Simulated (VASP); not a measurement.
# Sn (I4_1/amd) in VASP: further runs

Sn is run at these levels: LDA; tasks: electric field gradients.

All numbers are computed with VASP 6.6.1; they aren't measurements. Logs are shortened: lines on timing, memory, paths and dates and some standing lists are left out, and cuts for length are marked.

**1. The cell of the first run**

Symmetry: I4_1/amd, No. 141, tetragonal system. The conventional cell has a = 4.590 Å, b = 4.590 Å, c = 6.686 Å, α = 90.00°, β = 90.00°, γ = 90.00°. Within 3.7 Å of Sn (site symmetry -4m2) lie 4 Sn at 2.84 Å.

**2. Electric field gradients, LDA (zz strain of +3 %)**

File INCAR:

```
SYSTEM = Sn
  PREC = Accurate
  ENCUT = 400
  EDIFF = 1E-8
  ISMEAR = -1
  SIGMA = 0.03
  LREAL = .False.
  LASPH = .True.
  NELM = 120
  ALGO = Normal
  ISIF = 2
  LWAVE = .False.
  LCHARG = .False.
  GGA = CA
  LEFG = .True.
  NBANDS = 21
  GGA_COMPAT = .False.
```

File KPOINTS:

```
regular mesh
0
Gamma
  9 9 9
  0 0 0
```

File POSCAR:

```
Sn
1.0
    0.0000000000      3.2456000000      3.3429680000
    3.2456000000      0.0000000000      3.3429680000
    3.2456000000      3.2456000000      0.0000000000
Sn
2
Direct
    0.5000000000      0.5000000000      0.5000000000
    0.7500000000      0.7500000000      0.7500000000
```

Potentials or basis: VASP PAW LDA potentials, release 64 (Sn_d).

Run with:

```
$ cat potpaw_LDA.64/Sn_d/POTCAR > POTCAR
$ mpirun -np 1 vasp_std > vasp.out
```

OUTCAR:

```text
SYSTEM = Sn
   PREC = Accurate
   ENCUT = 400
   EDIFF = 1E-8
   ISMEAR = -1
   LREAL = .False.
   LASPH = .True.
   NELM = 120
   ISIF = 2
   GGA = CA

 ion  position               nearest neighbor table
   1  0.500  0.500  0.500-   2 2.84   2 2.84   2 2.84   2 2.84
   2  0.750  0.750  0.750-   1 2.84   1 2.84   1 2.84   1 2.84

  LATTYP: Found a body centered tetragonal cell.
 ALAT       =     4.5899715380
 C/A-ratio  =     1.4566399692

  Lattice vectors:

 A1 = (  -3.2456000000,   0.0000000000,   3.3429680000)
 A2 = (   3.2456000000,   0.0000000000,   3.3429680000)
 A3 = (   0.0000000000,   3.2456000000,  -3.3429680000)

Analysis of symmetry for initial positions (statically):
=====================================================================
 Subroutine PRICEL returns:
 Original cell was already a primitive cell.

 Routine SETGRP: Setting up the symmetry group for a
 body centered tetragonal supercell.

 Subroutine GETGRP returns: Found 16 space group operations
 (whereof  8 operations were pure point group operations)
 out of a pool of 16 trial point group operations.

The static configuration has the point symmetry D_2d.
 The point group associated with its full space group is D_4h.

Analysis of symmetry for dynamics (positions and initial velocities):
=====================================================================
 Subroutine PRICEL returns:
 Original cell was already a primitive cell.

 Routine SETGRP: Setting up the symmetry group for a
 body centered tetragonal supercell.

 Subroutine GETGRP returns: Found 16 space group operations
 (whereof  8 operations were pure point group operations)
 out of a pool of 16 trial point group operations.

The dynamic configuration has the point symmetry D_2d.
 The point group associated with its full space group is D_4h.

 Subroutine INISYM returns: Found 16 space group operations
 (whereof  8 operations are pure point group operations),
 and found     1 'primitive' translations

----------------------------------------------------------------------------------------

                                     Primitive cell

  volume of cell :      70.4291

  direct lattice vectors                    reciprocal lattice vectors
     0.000000000  3.245600000  3.342968000    -0.154054720  0.154054720  0.149567690
     3.245600000  0.000000000  3.342968000     0.154054720 -0.154054720  0.149567690
     3.245600000  3.245600000  0.000000000     0.154054720  0.154054720 -0.149567690

  length of vectors
     4.659329824  4.659329824  4.589971538     0.264265411  0.264265411  0.264265411

  position of ions in fractional coordinates (direct lattice)
     0.500000000  0.500000000  0.500000000
     0.750000000  0.750000000  0.750000000

  ion indices of the primitive-cell ions
   primitive index   ion index
                 1           1
                 2           2

----------------------------------------------------------------------------------------

 KPOINTS: regular mesh

Automatic generation of k-mesh.
 Grid dimensions read from file:
 generate k-points for:    9    9    9

 Generating k-lattice:

  Cartesian coordinates                     Fractional coordinates (reciprocal lattice)
    -0.017117191  0.017117191  0.016618632     0.111111111  0.000000000  0.000000000
     0.017117191 -0.017117191  0.016618632     0.000000000  0.111111111  0.000000000
     0.017117191  0.017117191 -0.016618632     0.000000000  0.000000000  0.111111111

  Length of vectors
     0.029362823  0.029362823  0.029362823

  Shift w.r.t. Gamma in fractional coordinates (k-lattice)
     0.000000000  0.000000000  0.000000000

 Subroutine IBZKPT returns following result:
 ===========================================

 Found     75 irreducible k-points:

 Following reciprocal coordinates:
            Coordinates               Weight
  0.000000  0.000000  0.000000      1.000000
  0.111111  0.000000  0.000000      8.000000
  0.222222 -0.000000  0.000000      8.000000
  0.333333 -0.000000  0.000000      8.000000
  0.444444 -0.000000  0.000000      8.000000
  0.111111  0.111111  0.000000      2.000000
[... 16 lines left out ...]
 -0.333333  0.333333  0.000000      4.000000
  0.444444  0.444444  0.000000      2.000000
 [... further k-points ...]
   k-points           NKPTS =     75   k-points in BZ     NKDIM =     75   number of bands    NBANDS=     21
   number of dos      NEDOS =    301   number of ions     NIONS =      2
   total plane-waves  NPLWV =  27000
   dimension x,y,z NGX =    30 NGY =   30 NGZ =   30
   dimension x,y,z NGXF=    60 NGYF=   60 NGZF=   60
   ions per type =               2
   NGX,Y,Z   is equivalent  to a cutoff of  10.70, 10.70, 10.87 a.u.
   NGXF,Y,Z  is equivalent  to a cutoff of  21.41, 21.41, 21.73 a.u.
 SYSTEM =  Sn
   PREC   = accura    normal or accurate (medium, high low for compatibility)
   ISTART =      0    job   : 0-new  1-cont  2-samecut
   ICHARG =      2    charge: 1-file 2-atom 10-const
   ISPIN  =      1    spin polarized calculation?
   LNONCOLLINEAR =      F non collinear calculations
   LSORBIT =      F    spin-orbit coupling
   LASPH  =      T    aspherical Exc in radial PAW
   ENCUT  =  400.0 eV  29.40 Ry    5.42 a.u.   7.60  7.60  7.49*2*pi/ulx,y,z
   NELM   =    120;   NELMIN=  2; NELMDL= -5     # of ELM steps
   EDIFF  = 0.1E-07   stopping-criterion for ELM
   LREAL  =      F    real-space projection
   EDIFFG = 0.1E-06   stopping-criterion for IOM
   NSW    =      0    number of steps for IOM
   IBRION =     -1    ionic relax: 0-MD 1-quasi-New 2-CG
   NFREE  =      0    steps in history (QN), initial steepest desc. (CG)
   ISIF   =      2    stress and relaxation
   ISYM   =      2    0-nonsym 1-usesym 2-fastsym
   POTIM  = 0.5000    time-step for ionic-motion
   TEBEG  =    0.0;   TEEND  =   0.0 temperature during run
   PSTRESS=    0.0 pullay stress
   NELECT =      28.0000    total number of electrons
   NUPDOWN=      -1.0000    fix difference up-down
   EMIN   =  10.00;   EMAX   =-10.00  energy-range for DOS
   EFERMI =   0.00;   METHOD = LEGACY
   ISMEAR =    -1;   SIGMA  =   0.03  broadening in eV -4-tet -1-fermi 0-gaus
   EFERMI_NEDOS =   21; number of points for ismear=-14 and -15
   IALGO  =     38    algorithm
   IMIX   =      4    mixing-type and parameters
     AMIX     =   0.40;   BMIX     =  1.00
     AMIX_MAG =   1.60;   BMIX_MAG =  1.00
  volume/ion in A,a.u.               =      35.21       237.64
  Fermi-wavevector in a.u.,A,eV,Ry     =   1.203770  2.274795 19.715681  1.449062
  Thomas-Fermi vector in A             =   2.339514
   LORBIT       =      0    0 simple, 1 ext, 2 COOP (PROOUT), +10 PAW based schemes
   GGA     = CA    functional components
   LHFCALC =     F    Hartree Fock is set to
   AEXX    =    0.0000 exact exchange contribution
   IVDW    =     0    specifies the selected vdW correction
   LEPSILON=     F    determine dielectric tensor
   LRPA    =     F    only Hartree local field effects (RPA)
 non-spin polarized calculation
  energy-cutoff  :      400.00
  volume of cell :       70.43
 maximum number of plane-waves:      1303
   NGX = 15   NGY = 15   NGZ = 15

 number of electron      28.0000038 magnetization

 Free energy of the ion-electron system (eV)
  ---------------------------------------------------
  ext. energy  EPLUGINS =         0.00000000
  ---------------------------------------------------
  free energy    TOTEN  =        -8.92200971 eV

  energy without entropy =       -8.92087294  energy(sigma->0) =       -8.92144132

 E-fermi :   4.9758     XC(G=0):  -9.0653

 val. band max:        4.9636101873   @ k =  -0.1111   0.1111   0.0000
 cond. band min:       4.9821739985   @ k =   0.1111   0.0000   0.0000
 fundamental gap:      0.0185638112
 Fermi energy:         4.9757815368

 k-point     1 :       0.0000    0.0000    0.0000
  band No.  band energies     occupation
      1     -16.5086      2.00000
      2     -16.5086      2.00000
      3     -16.4985      2.00000
      4     -16.4492      2.00000
      5     -16.4464      2.00000
      6     -16.1717      2.00000
[... 13 lines left out ...]
     20      12.7568      0.00000
     21      12.9831      0.00000

 k-point     2 :       0.1111    0.0000    0.0000
  band No.  band energies     occupation
      1     -16.5168      2.00000
      2     -16.5115      2.00000
      3     -16.5012      2.00000
      4     -16.4371      2.00000
      5     -16.4354      2.00000
      6     -16.1827      2.00000
[... 13 lines left out ...]
     20      12.0220      0.00000
     21      12.3685      0.00000

 k-point     3 :       0.2222   -0.0000    0.0000
  band No.  band energies     occupation
      1     -16.5302      2.00000
      2     -16.5223      2.00000
      3     -16.4954      2.00000
      4     -16.4159      2.00000
      5     -16.4155      2.00000
      6     -16.2011      2.00000
[... 13 lines left out ...]
     20      11.8209      0.00000
     21      11.9582      0.00000

 k-point     4 :       0.3333   -0.0000    0.0000
  band No.  band energies     occupation
      1     -16.5396      2.00000
      2     -16.5299      2.00000
      3     -16.4870      2.00000
      4     -16.4000      2.00000
      5     -16.3993      2.00000
      6     -16.2148      2.00000
[... 13 lines left out ...]
     20      12.3331      0.00000
     21      12.3744      0.00000

 k-point     5 :       0.4444   -0.0000    0.0000
  band No.  band energies     occupation
      1     -16.5439      2.00000
      2     -16.5330      2.00000
      3     -16.4812      2.00000
      4     -16.3928      2.00000
      5     -16.3913      2.00000
      6     -16.2207      2.00000
[... 13 lines left out ...]
     20      13.3191      0.00000
     21      13.5045      0.00000
[... 382 lines left out ...]
     20      14.0389      0.00000
     21      14.7949      0.00000

 k-point    22 :      -0.4444    0.3333    0.0000
  band No.  band energies     occupation
      1     -16.5727      2.00000
      2     -16.5589      2.00000
      3     -16.4401      2.00000
      4     -16.3606      2.00000
      5     -16.3301      2.00000
      6     -16.2819      2.00000
[... 13 lines left out ...]
     20      13.5952      0.00000
     21      14.9020      0.00000

 k-point    23 :      -0.3333    0.3333    0.0000
  band No.  band energies     occupation
      1     -16.5739      2.00000
      2     -16.5592      2.00000
      3     -16.4329      2.00000
      4     -16.3274      2.00000
      5     -16.3217      2.00000
      6     -16.3164      2.00000
[... 13 lines left out ...]
     20      12.4444      0.00000
     21      15.2075      0.00000

 k-point    24 :       0.4444    0.4444    0.0000
  band No.  band energies     occupation
      1     -16.5589      2.00000
      2     -16.5589      2.00000
      3     -16.4590      2.00000
      4     -16.4054      2.00000
      5     -16.3265      2.00000
      6     -16.2767      2.00000
[... 13 lines left out ...]
     20      14.4862      0.00000
     21      15.3363      0.00000

 [... further k-points ...]

------------------------ aborting loop because EDIFF is reached ----------------------------------------

  FORCE on cell =-STRESS in cart. coord.  units (eV):
  Direction    XX          YY          ZZ          XY          YZ          ZX
  --------------------------------------------------------------------------------------
  -------------------------------------------------------------------------------------
  Total       -0.5488606     -0.5488606     -0.9340866      0.0000000     -0.0000000      0.0000000
  in kB      -12.4859172    -12.4859172    -21.2493434      0.0000000     -0.0000000      0.0000000
  external PRESSURE =     -15.4070593 kB  Pullay stress =       0.0000000 kB

 VOLUME and BASIS-vectors are now :
 -----------------------------------------------------------------------------
  energy-cutoff  :      400.00
  volume of cell :       70.43
      direct lattice vectors                 reciprocal lattice vectors
     0.000000000  3.245600000  3.342968000    -0.154054720  0.154054720  0.149567690
     3.245600000  0.000000000  3.342968000     0.154054720 -0.154054720  0.149567690
     3.245600000  3.245600000  0.000000000     0.154054720  0.154054720 -0.149567690

 POSITION                                       TOTAL-FORCE (eV/Angst)
 -----------------------------------------------------------------------------------
      3.24560      3.24560      3.34297         0.000000      0.000000      0.000000
      4.86840      4.86840      5.01445        -0.000000     -0.000000     -0.000000
 -----------------------------------------------------------------------------------
    total drift:                                0.000000     -0.000000      0.000000

  FREE ENERGIE OF THE ION-ELECTRON SYSTEM (eV)
  ---------------------------------------------------
  free  energy   TOTEN  =        -8.9220097054 eV

  energy  without entropy=       -8.9208729421  energy(sigma->0) =       -8.92144132

 Electric field gradients (V/A^2)
---------------------------------------------------------------------
 ion       V_xx      V_yy      V_zz      V_xy      V_xz      V_yz
---------------------------------------------------------------------
   1       3.354     3.354    -6.709     0.000    -0.001    -0.001
   2       3.354     3.354    -6.709     0.000    -0.001    -0.001
---------------------------------------------------------------------

 Electric field gradients after diagonalization (V/A^2)
 (convention: |V_zz| > |V_xx| > |V_yy|)
----------------------------------------------------------------------
 ion       V_xx      V_yy      V_zz     asymmetry (V_yy - V_xx)/ V_zz
----------------------------------------------------------------------
   1       3.354     3.354    -6.709       0.000
   2       3.354     3.354    -6.709       0.000
----------------------------------------------------------------------

           NMR quadrupolar parameters

 Cq : quadrupolar parameter    Cq=e*Q*V_zz/h
 eta: asymmetry parameters     (V_yy - V_xx)/ V_zz
 Q  : nuclear electric quadrupole moment in mb (millibarn)
----------------------------------------------------------------------
 ion       Cq(MHz)       eta       Q (mb)
----------------------------------------------------------------------
   1      -0.016       0.000       1.000
   2      -0.016       0.000       1.000
----------------------------------------------------------------------
```

Run time: 1.7 min. Hardware: 1 thread of Intel Xeon 8259CL, shared host; peak memory 0.18 GiB.

What came out:

- Free energy: -8.9220 eV
- Pressure: -1.5 GPa
- Band gap on the k mesh: zero (bands 14 and 15 overlap by 0.30 eV)
- Largest electric field gradient by atom: Sn -6.7 V/Å²

Stress tensor (GPa, compression positive):
```
-1.25  0.00  0.00
 0.00 -1.25  0.00
 0.00  0.00 -2.12
```

Levels at points of the mesh, in eV from the Fermi level:
```csv
k point,band 12,band 13,band 14,band 15,band 16,band 17
"(0.00, 0.00, 0.00)",-0.94,0.03,0.23,0.23,2.18,2.18
```

Electric field gradients, principal values (V/Å²):
| atom | least | middle | greatest (by size) |
| --- | --- | --- | --- |
| 1 Sn | 3.354 | 3.354 | -6.709 |
| 2 Sn | 3.354 | 3.354 | -6.709 |

Caveat: the cell differs from its parent crystal (zz strain of +3 %); without QUAD_EFG the Cq values of the log hold for a quadrupole moment of 1 mb, not for the nuclei; spin-orbit coupling is left out, which moves the levels of the heavy elements.

**3. Electric field gradients, LDA (equal xx and yy strain of +2 %)**

File INCAR:

```
SYSTEM = Sn
  PREC = Accurate
  ENCUT = 400
  EDIFF = 1E-8
  ISMEAR = -1
  SIGMA = 0.03
  LREAL = .FALSE.
  LASPH = .TRUE.
  NELM = 120
  ALGO = Normal
  ISIF = 2
  LWAVE = .FALSE.
  LCHARG = .FALSE.
  GGA = CA
  LEFG = .TRUE.
  NBANDS = 21
  GGA_COMPAT = .FALSE.
```

File KPOINTS:

```
regular mesh
0
G
  9 9 9
  0 0 0
```

File POSCAR:

```
Sn
1.0
    0.0000000000      3.3105120000      3.2456000000
    3.3105120000      0.0000000000      3.2456000000
    3.3105120000      3.3105120000      0.0000000000
Sn
2
Direct
    0.5000000000      0.5000000000      0.5000000000
    0.7500000000      0.7500000000      0.7500000000
```

Potentials or basis: VASP PAW LDA potentials, release 64 (Sn_d).

Run with:

```
$ cat potpaw_LDA.64/Sn_d/POTCAR > POTCAR
$ mpirun -np 1 vasp_std > vasp.out
```

OUTCAR:

```text
SYSTEM = Sn
   PREC = Accurate
   ENCUT = 400
   EDIFF = 1E-8
   ISMEAR = -1
   LREAL = .FALSE.
   LASPH = .TRUE.
   NELM = 120
   ISIF = 2
   GGA = CA

 ion  position               nearest neighbor table
   1  0.500  0.500  0.500-   2 2.85   2 2.85   2 2.85   2 2.85
   2  0.750  0.750  0.750-   1 2.85   1 2.85   1 2.85   1 2.85

  LATTYP: Found a body centered tetragonal cell.
 ALAT       =     4.6817709688
 C/A-ratio  =     1.3864838847

  Lattice vectors:

 A1 = (   0.0000000000,  -3.3105120000,  -3.2456000000)
[... 791 lines left out ...]
  free  energy   TOTEN  =        -8.9167284415 eV

  energy  without entropy=       -8.9154661350  energy(sigma->0) =       -8.91609729

 Electric field gradients (V/A^2)
---------------------------------------------------------------------
 ion       V_xx      V_yy      V_zz      V_xy      V_xz      V_yz
---------------------------------------------------------------------
   1      -2.334    -2.334     4.667     0.004    -0.002    -0.002
   2      -2.334    -2.334     4.667     0.004    -0.002    -0.002
---------------------------------------------------------------------

 Electric field gradients after diagonalization (V/A^2)
 (convention: |V_zz| > |V_xx| > |V_yy|)
----------------------------------------------------------------------
 ion       V_xx      V_yy      V_zz     asymmetry (V_yy - V_xx)/ V_zz
----------------------------------------------------------------------
   1      -2.338    -2.330     4.667       0.002
   2      -2.338    -2.330     4.667       0.002
----------------------------------------------------------------------

           NMR quadrupolar parameters

 Cq : quadrupolar parameter    Cq=e*Q*V_zz/h
 eta: asymmetry parameters     (V_yy - V_xx)/ V_zz
 Q  : nuclear electric quadrupole moment in mb (millibarn)
----------------------------------------------------------------------
 ion       Cq(MHz)       eta       Q (mb)
----------------------------------------------------------------------
   1       0.011       0.002       1.000
   2       0.011       0.002       1.000
----------------------------------------------------------------------
```

It took 1.7 min on 1 thread of Intel Xeon 8259CL, shared host; peak memory 0.18 GiB.

Results:

| Quantity | Value |
| --- | --- |
| Free energy | -8.9167 eV |
| Pressure | -1.9 GPa |
| Band gap on the k mesh | zero (bands 14 and 15 overlap by 0.21 eV) |
| Largest electric field gradient by atom | Sn +4.7 V/Å² |

Electric field gradients, principal values (V/Å²):
```csv
atom,least,middle,greatest (by size)
1 Sn,-2.330,-2.338,4.667
2 Sn,-2.330,-2.338,4.667
```

Caveat: the cell differs from its parent crystal (equal xx and yy strain of +2 %); without QUAD_EFG the Cq values of the log hold for a quadrupole moment of 1 mb, not for the nuclei; spin-orbit coupling is left out, which moves the levels of the heavy elements.

(Continued in part 2 of 2.)

The gap in the log of VASP goes by the Fermi energy; the results here count the filled bands.